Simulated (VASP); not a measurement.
# Sb2Mo (fluorite type) (Fm-3m) in VASP: further runs

Sb2Mo (fluorite type) is run at these levels: PBE; tasks: electric field gradients.

All numbers are computed with VASP 6.6.1; they aren't measurements. Logs are shortened: lines on timing, memory, paths and dates and some standing lists are left out, and cuts for length are marked.

## Step 1: The cell of the first run

The structure is cubic, space group Fm-3m (No. 225). The conventional cell has a = 6.601 Å, b = 6.601 Å, c = 6.601 Å, α = 90.00°, β = 90.00°, γ = 90.00°. Mo (site symmetry m-3m) has 8 Sb at 2.86 Å within 3.8 Å. Within 3.8 Å of Sb (site symmetry -43m) lie 4 Mo at 2.86 Å and 6 Sb at 3.30 Å.

## Step 2: Electric field gradients, PBE

Contents of INCAR:

```
  PREC = Accurate
  ENCUT = 520
  EDIFF = 1E-8
  ISMEAR = -1
  SIGMA = 0.05
  LREAL = False
  LASPH = True
  NELM = 80
  ALGO = Normal
  ISIF = 2
  LWAVE = False
  LCHARG = False
  GGA = PE
  LEFG = True
  NBANDS = 19
```

Contents of KPOINTS:

```
Automatic mesh
0
Gamma
  10 10 10
```

Contents of POSCAR:

```
Sb2Mo
1.0
    0.0000000000      3.3002866267      3.3002866267
    3.3002866267      0.0000000000      3.3002866267
    3.3002866267      3.3002866267      0.0000000000
Mo Sb
1 2
Direct
    0.0000000000      0.0000000000      0.0000000000
    0.2500000000      0.2500000000      0.2500000000
    0.7500000000      0.7500000000      0.7500000000
```

Potentials or basis: VASP PAW PBE potentials, release 64 (Mo_sv, Sb).

Launch:

```sh
$ cat potpaw_PBE.64/Mo_sv/POTCAR potpaw_PBE.64/Sb/POTCAR > POTCAR
$ mpirun -np 1 vasp_std > vasp.out
```

OUTCAR:

```text
PREC = Accurate
   ENCUT = 520
   EDIFF = 1E-8
   ISMEAR = -1
   LREAL = False
   LASPH = True
   NELM = 80
   ISIF = 2
   GGA = PE

 ion  position               nearest neighbor table
   1  0.000  0.000  0.000-   3 2.86   3 2.86   3 2.86   2 2.86   3 2.86   2 2.86   2 2.86   2 2.86

   2  0.250  0.250  0.250-   1 2.86   1 2.86   1 2.86   1 2.86   3 3.30   3 3.30   3 3.30   3 3.30
                             3 3.30   3 3.30
   3  0.750  0.750  0.750-   1 2.86   1 2.86   1 2.86   1 2.86   2 3.30   2 3.30   2 3.30   2 3.30
                             2 3.30   2 3.30

  LATTYP: Found a face centered cubic cell.
 ALAT       =     6.6005732534

  Lattice vectors:

 A1 = (   0.0000000000,   3.3002866267,   3.3002866267)
 A2 = (   3.3002866267,   0.0000000000,   3.3002866267)
 A3 = (   3.3002866267,   3.3002866267,   0.0000000000)

Analysis of symmetry for initial positions (statically):
=====================================================================
 Subroutine PRICEL returns:
 Original cell was already a primitive cell.

 Routine SETGRP: Setting up the symmetry group for a
 face centered cubic supercell.

 Subroutine GETGRP returns: Found 48 space group operations
 (whereof 48 operations were pure point group operations)
 out of a pool of 48 trial point group operations.

The static configuration has the point symmetry O_h .

Analysis of symmetry for dynamics (positions and initial velocities):
=====================================================================
 Subroutine PRICEL returns:
 Original cell was already a primitive cell.

 Routine SETGRP: Setting up the symmetry group for a
 face centered cubic supercell.

 Subroutine GETGRP returns: Found 48 space group operations
 (whereof 48 operations were pure point group operations)
 out of a pool of 48 trial point group operations.

The dynamic configuration has the point symmetry O_h .

 Subroutine INISYM returns: Found 48 space group operations
 (whereof 48 operations are pure point group operations),
 and found     1 'primitive' translations

----------------------------------------------------------------------------------------

                                     Primitive cell

  volume of cell :      71.8927

  direct lattice vectors                    reciprocal lattice vectors
     0.000000000  3.300286627  3.300286627    -0.151501993  0.151501993  0.151501993
     3.300286627  0.000000000  3.300286627     0.151501993 -0.151501993  0.151501993
     3.300286627  3.300286627  0.000000000     0.151501993  0.151501993 -0.151501993

  length of vectors
     4.667310107  4.667310107  4.667310107     0.262409149  0.262409149  0.262409149

  position of ions in fractional coordinates (direct lattice)
     0.000000000  0.000000000  0.000000000
     0.250000000  0.250000000  0.250000000
     0.750000000  0.750000000  0.750000000

  ion indices of the primitive-cell ions
   primitive index   ion index
                 1           1
                 2           2
                 3           3

----------------------------------------------------------------------------------------

 KPOINTS: Automatic mesh

Automatic generation of k-mesh.
 Grid dimensions read from file:
 generate k-points for:   10   10   10

 Generating k-lattice:

  Cartesian coordinates                     Fractional coordinates (reciprocal lattice)
    -0.015150199  0.015150199  0.015150199     0.100000000  0.000000000  0.000000000
     0.015150199 -0.015150199  0.015150199     0.000000000  0.100000000  0.000000000
     0.015150199  0.015150199 -0.015150199     0.000000000  0.000000000  0.100000000

  Length of vectors
     0.026240915  0.026240915  0.026240915

  Shift w.r.t. Gamma in fractional coordinates (k-lattice)
     0.000000000  0.000000000  0.000000000

 Subroutine IBZKPT returns following result:
 ===========================================

 Found     47 irreducible k-points:

 Following reciprocal coordinates:
            Coordinates               Weight
  0.000000  0.000000  0.000000      1.000000
  0.100000  0.000000  0.000000      8.000000
  0.200000  0.000000  0.000000      8.000000
  0.300000  0.000000  0.000000      8.000000
  0.400000  0.000000  0.000000      8.000000
  0.500000  0.000000  0.000000      4.000000
[... 16 lines left out ...]
  0.300000  0.300000  0.000000      6.000000
  0.400000  0.300000  0.000000     24.000000
 [... further k-points ...]
   k-points           NKPTS =     47   k-points in BZ     NKDIM =     47   number of bands    NBANDS=     19
   number of dos      NEDOS =    301   number of ions     NIONS =      3
   total plane-waves  NPLWV =  46656
   dimension x,y,z NGX =    36 NGY =   36 NGZ =   36
   dimension x,y,z NGXF=    72 NGYF=   72 NGZF=   72
   ions per type =               1   2
   NGX,Y,Z   is equivalent  to a cutoff of  12.82, 12.82, 12.82 a.u.
   NGXF,Y,Z  is equivalent  to a cutoff of  25.65, 25.65, 25.65 a.u.
 SYSTEM =  unknown system
   PREC   = accura    normal or accurate (medium, high low for compatibility)
   ISTART =      0    job   : 0-new  1-cont  2-samecut
   ICHARG =      2    charge: 1-file 2-atom 10-const
   ISPIN  =      1    spin polarized calculation?
   LNONCOLLINEAR =      F non collinear calculations
   LSORBIT =      F    spin-orbit coupling
   LASPH  =      T    aspherical Exc in radial PAW
   ENCUT  =  520.0 eV  38.22 Ry    6.18 a.u.   8.68  8.68  8.68*2*pi/ulx,y,z
   NELM   =     80;   NELMIN=  2; NELMDL= -5     # of ELM steps
   EDIFF  = 0.1E-07   stopping-criterion for ELM
   LREAL  =      F    real-space projection
   EDIFFG = 0.1E-06   stopping-criterion for IOM
   NSW    =      0    number of steps for IOM
   IBRION =     -1    ionic relax: 0-MD 1-quasi-New 2-CG
   NFREE  =      0    steps in history (QN), initial steepest desc. (CG)
   ISIF   =      2    stress and relaxation
   ISYM   =      2    0-nonsym 1-usesym 2-fastsym
   POTIM  = 0.5000    time-step for ionic-motion
   TEBEG  =    0.0;   TEEND  =   0.0 temperature during run
   PSTRESS=    0.0 pullay stress
   NELECT =      24.0000    total number of electrons
   NUPDOWN=      -1.0000    fix difference up-down
   EMIN   =  10.00;   EMAX   =-10.00  energy-range for DOS
   EFERMI =   0.00;   METHOD = LEGACY
   ISMEAR =    -1;   SIGMA  =   0.05  broadening in eV -4-tet -1-fermi 0-gaus
   EFERMI_NEDOS =   21; number of points for ismear=-14 and -15
   IALGO  =     38    algorithm
   IMIX   =      4    mixing-type and parameters
     AMIX     =   0.40;   BMIX     =  1.00
     AMIX_MAG =   1.60;   BMIX_MAG =  1.00
  volume/ion in A,a.u.               =      23.96       161.72
  Fermi-wavevector in a.u.,A,eV,Ry     =   1.135665  2.146096 17.547911  1.289735
  Thomas-Fermi vector in A             =   2.272370
   LORBIT       =      0    0 simple, 1 ext, 2 COOP (PROOUT), +10 PAW based schemes
   GGA     = PE    functional components
   LHFCALC =     F    Hartree Fock is set to
   AEXX    =    0.0000 exact exchange contribution
   IVDW    =     0    specifies the selected vdW correction
   LEPSILON=     F    determine dielectric tensor
   LRPA    =     F    only Hartree local field effects (RPA)
 non-spin polarized calculation
  energy-cutoff  :      520.00
  volume of cell :       71.89
 maximum number of plane-waves:      1964
   NGX = 17   NGY = 17   NGZ = 17

 number of electron      24.0000000 magnetization

 Free energy of the ion-electron system (eV)
  ---------------------------------------------------
  ext. energy  EPLUGINS =         0.00000000
  ---------------------------------------------------
  free energy    TOTEN  =       -17.96274348 eV

  energy without entropy =      -17.92410641  energy(sigma->0) =      -17.94342494

 E-fermi :   8.6206     XC(G=0): -10.6080

 val. band max:        8.5963945749   @ k =   0.3000   0.3000   0.0000
 cond. band min:       8.6262103047   @ k =  -0.4000   0.3000   0.1000
 fundamental gap:      0.0298157298
 Fermi energy:         8.6206253498

 k-point     1 :       0.0000    0.0000    0.0000
  band No.  band energies     occupation
      1     -51.7536      2.00000
      2     -25.8925      2.00000
      3     -25.8925      2.00000
      4     -25.8925      2.00000
      5      -3.3584      2.00000
      6       2.6771      2.00000
[... 11 lines left out ...]
     18      12.6299      0.00000
     19      12.6299      0.00000
[... 485 lines left out ...]
 k-point    24 :       0.4000    0.3000    0.0000
  band No.  band energies     occupation
      1     -51.7532      2.00000
      2     -25.9025      2.00000
      3     -25.8964      2.00000
      4     -25.8960      2.00000
      5      -1.8269      2.00000
      6       0.2400      2.00000
[... 11 lines left out ...]
     18      13.3438      0.00000
     19      16.5383      0.00000

 [... further k-points ...]
[... 5 lines left out ...]
  --------------------------------------------------------------------------------------
  -------------------------------------------------------------------------------------
  Total       -0.0384894     -0.0384894     -0.0384894     -0.0000000      0.0000000     -0.0000000
  in kB       -0.8577624     -0.8577624     -0.8577624     -0.0000000      0.0000000     -0.0000000
  external PRESSURE =      -0.8577624 kB  Pullay stress =       0.0000000 kB

 VOLUME and BASIS-vectors are now :
 -----------------------------------------------------------------------------
  energy-cutoff  :      520.00
  volume of cell :       71.89
      direct lattice vectors                 reciprocal lattice vectors
     0.000000000  3.300286627  3.300286627    -0.151501993  0.151501993  0.151501993
     3.300286627  0.000000000  3.300286627     0.151501993 -0.151501993  0.151501993
     3.300286627  3.300286627  0.000000000     0.151501993  0.151501993 -0.151501993

 POSITION                                       TOTAL-FORCE (eV/Angst)
 -----------------------------------------------------------------------------------
      0.00000      0.00000      0.00000         0.000000      0.000000     -0.000000
      1.65014      1.65014      1.65014        -0.000000     -0.000000     -0.000000
      4.95043      4.95043      4.95043         0.000000      0.000000      0.000000
 -----------------------------------------------------------------------------------
    total drift:                               -0.000000      0.000000      0.000000

  FREE ENERGIE OF THE ION-ELECTRON SYSTEM (eV)
  ---------------------------------------------------
  free  energy   TOTEN  =       -17.9627434810 eV

  energy  without entropy=      -17.9241064072  energy(sigma->0) =      -17.94342494

 Electric field gradients (V/A^2)
---------------------------------------------------------------------
 ion       V_xx      V_yy      V_zz      V_xy      V_xz      V_yz
---------------------------------------------------------------------
   1      -0.000    -0.000    -0.000     0.001     0.001     0.001
   2      -0.000    -0.000    -0.000     0.000     0.000     0.000
   3      -0.000    -0.000    -0.000     0.000     0.000     0.000
---------------------------------------------------------------------

 Electric field gradients after diagonalization (V/A^2)
 (convention: |V_zz| > |V_xx| > |V_yy|)
----------------------------------------------------------------------
 ion       V_xx      V_yy      V_zz     asymmetry (V_yy - V_xx)/ V_zz
----------------------------------------------------------------------
   1      -0.001    -0.001     0.002       0.000
   2      -0.000    -0.000     0.000       0.000
   3      -0.000    -0.000     0.000       0.000
----------------------------------------------------------------------

           NMR quadrupolar parameters

 Cq : quadrupolar parameter    Cq=e*Q*V_zz/h
 eta: asymmetry parameters     (V_yy - V_xx)/ V_zz
 Q  : nuclear electric quadrupole moment in mb (millibarn)
----------------------------------------------------------------------
 ion       Cq(MHz)       eta       Q (mb)
----------------------------------------------------------------------
   1       0.000       0.000       1.000
   2       0.000       0.000       1.000
   3       0.000       0.000       1.000
----------------------------------------------------------------------
```

Run time: 53 s. Hardware: 1 thread of Intel Xeon (Emerald Rapids), shared host; peak memory 0.24 GiB.

Results:

- Free energy: -17.9627 eV
- Pressure: -0.1 GPa
- Band gap on the k mesh: zero (bands 12 and 13 overlap by 2.27 eV)
- Largest electric field gradient by atom: under 0.05 V/Å² on every atom

Caveat: spin-orbit coupling is left out, which moves the levels of the heavy elements.

## Step 3: Electric field gradients, PBE

Contents of INCAR:

```
SYSTEM = Sb2Mo
PREC = Accurate ; ENCUT = 520
EDIFF = 1E-8 ; ISMEAR = -1
SIGMA = 0.05 ; LREAL = .FALSE.
LASPH = .TRUE. ; NELM = 60
ALGO = Normal ; ISIF = 2
LWAVE = .FALSE. ; LCHARG = .FALSE.
GGA = PE ; LEFG = .TRUE.
NBANDS = 19
```

Contents of KPOINTS:

```
Automatic mesh
0
G
  10 10 10
  0 0 0
```

POSCAR is that of step 2.

Potentials or basis: VASP PAW PBE potentials, release 64 (Mo_sv, Sb).

Launch:

```sh
$ cat potpaw_PBE.64/Mo_sv/POTCAR potpaw_PBE.64/Sb/POTCAR > POTCAR
$ mpirun -np 1 vasp_std > vasp.out
```

OUTCAR:

```text
SYSTEM = Sb2Mo
   PREC = Accurate
   ENCUT = 520
   EDIFF = 1E-8
   ISMEAR = -1
   LREAL = .FALSE.
   LASPH = .TRUE.
   NELM = 60
   ISIF = 2
   GGA = PE

 ion  position               nearest neighbor table
   1  0.000  0.000  0.000-   3 2.86   3 2.86   3 2.86   2 2.86   3 2.86   2 2.86   2 2.86   2 2.86

   2  0.250  0.250  0.250-   1 2.86   1 2.86   1 2.86   1 2.86   3 3.30   3 3.30   3 3.30   3 3.30
                             3 3.30   3 3.30
   3  0.750  0.750  0.750-   1 2.86   1 2.86   1 2.86   1 2.86   2 3.30   2 3.30   2 3.30   2 3.30
                             2 3.30   2 3.30

  LATTYP: Found a face centered cubic cell.
 ALAT       =     6.6005732534

  Lattice vectors:

 A1 = (   0.0000000000,   3.3002866267,   3.3002866267)
 A2 = (   3.3002866267,   0.0000000000,   3.3002866267)
 A3 = (   3.3002866267,   3.3002866267,   0.0000000000)

Analysis of symmetry for initial positions (statically):
[... 728 lines left out ...]
     3.300286627  3.300286627  0.000000000     0.151501993  0.151501993 -0.151501993

 POSITION                                       TOTAL-FORCE (eV/Angst)
 -----------------------------------------------------------------------------------
      0.00000      0.00000      0.00000         0.000000      0.000000     -0.000000
      1.65014      1.65014      1.65014        -0.000000     -0.000000     -0.000000
      4.95043      4.95043      4.95043         0.000000      0.000000      0.000000
 -----------------------------------------------------------------------------------
    total drift:                               -0.000000      0.000000      0.000000

  FREE ENERGIE OF THE ION-ELECTRON SYSTEM (eV)
  ---------------------------------------------------
  free  energy   TOTEN  =       -17.9627434810 eV

  energy  without entropy=      -17.9241064072  energy(sigma->0) =      -17.94342494

 Electric field gradients (V/A^2)
---------------------------------------------------------------------
 ion       V_xx      V_yy      V_zz      V_xy      V_xz      V_yz
---------------------------------------------------------------------
   1      -0.000    -0.000    -0.000     0.001     0.001     0.001
   2      -0.000    -0.000    -0.000     0.000     0.000     0.000
   3      -0.000    -0.000    -0.000     0.000     0.000     0.000
---------------------------------------------------------------------

 Electric field gradients after diagonalization (V/A^2)
 (convention: |V_zz| > |V_xx| > |V_yy|)
----------------------------------------------------------------------
 ion       V_xx      V_yy      V_zz     asymmetry (V_yy - V_xx)/ V_zz
----------------------------------------------------------------------
   1      -0.001    -0.001     0.002       0.000
   2      -0.000    -0.000     0.000       0.000
   3      -0.000    -0.000     0.000       0.000
----------------------------------------------------------------------

           NMR quadrupolar parameters

 Cq : quadrupolar parameter    Cq=e*Q*V_zz/h
 eta: asymmetry parameters     (V_yy - V_xx)/ V_zz
 Q  : nuclear electric quadrupole moment in mb (millibarn)
----------------------------------------------------------------------
 ion       Cq(MHz)       eta       Q (mb)
----------------------------------------------------------------------
   1       0.000       0.000       1.000
   2       0.000       0.000       1.000
   3       0.000       0.000       1.000
----------------------------------------------------------------------
```

stdout:

```text
POSCAR found type information on POSCAR MoSb
 POSCAR found :  2 types and       3 ions
 scaLAPACK will be used
 LDA part: xc-table for (Slater+PW92), standard interpolation
 POSCAR, INCAR and KPOINTS ok, starting setup
 FFT: planning ... GRIDC
 FFT: planning ... GRID_SOFT
 FFT: planning ... GRID
 WAVECAR not read
 entering main loop
ion   1

ion   2

ion   3
```

Run time: 56 s. Hardware: 1 thread of Intel Xeon (Emerald Rapids), shared host; peak memory 0.24 GiB.

Results:

```yaml
Free_energy: -17.9627 eV
Pressure: -0.1 GPa
Band_gap_on_the_k_mesh: zero (bands 12 and 13 overlap by 2.27 eV)
Largest_electric_field_gradient_by_atom: under 0.05 V/Å² on every atom
```

Levels at points of the mesh, in eV from the Fermi level:
```csv
k point,band 10,band 11,band 12,band 13,band 14,band 15
"(0.00, 0.00, 0.00)",-0.55,-0.55,1.96,1.96,1.96,3.97
"(0.50, 0.00, 0.00)",-1.17,-1.17,-0.66,-0.31,-0.31,2.29
"(0.50, 0.50, 0.00)",-1.12,-1.12,-0.60,-0.08,1.96,4.21
```

Caveat: spin-orbit coupling is left out, which moves the levels of the heavy elements.

The gap in the log of VASP goes by the Fermi energy; the results here count the filled bands.